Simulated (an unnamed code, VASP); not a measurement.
Ir in VASP and in the unnamed code

```
CELL_PARAMETERS angstrom
0.00000 2.00587 1.85683
2.00587 0.00000 1.85683
2.00587 2.00587 0.00000
ATOMIC_POSITIONS crystal
Ir 0.00000 0.00000 0.00000
```

Alike in both runs: task single point; functional LDA; k mesh 22 × 22 × 22; occupations gaussian, width 0.15 eV; no spin polarisation.

```csv
,VASP,unnamed code
version,VASP 6.6.1,unnamed code
potentials or method,"VASP PAW LDA potentials, release 64 (Ir_sv_GW)","scalar-relativistic, plane waves, PAW"
plane-wave cutoff (eV),560,420
valence electrons in the cell,17,17
```

|  | VASP | unnamed code | unnamed code less VASP |
| --- | --- | --- | --- |
| gap on the k mesh at the Fermi level (eV) | none | none | - |
| pressure (GPa) | -24.9 | -24.4 | +0.48 |
| traceless stress, the component that is largest in VASP (GPa) | 15.39 | 15.47 | +0.081 |

The unnamed code warns that its potentials were made for another functional, while VASP's fit it. LDA's correlation is that of Perdew and Zunger in VASP and of Perdew and Wang (1992) in the unnamed code. A gap of «none» marks a metal or a gap that the smearing closes.

Spin-orbit coupling is off throughout.

Cost of the runs:

|  | VASP | unnamed code |
| --- | --- | --- |
| wall time | not given | 9.1 s |
| run on | 1 core | 1 thread |
| processor | Intel Xeon Platinum 8375C (Ice Lake) | Intel Xeon Platinum 8223CL (Skylake/Cascade Lake) |
| launch command | `mpirun -np 1 vasp_std > vasp.out` | `dft run input.yaml --threads 1 --pin off --max-ram 2048MiB --backend cpu --events-out ev --progress --plain --runs-dir out` |

Each time is that of a single run on a shared host, so it is rough. A run may also have computed things that aren't shown. The unnamed code was a development build.
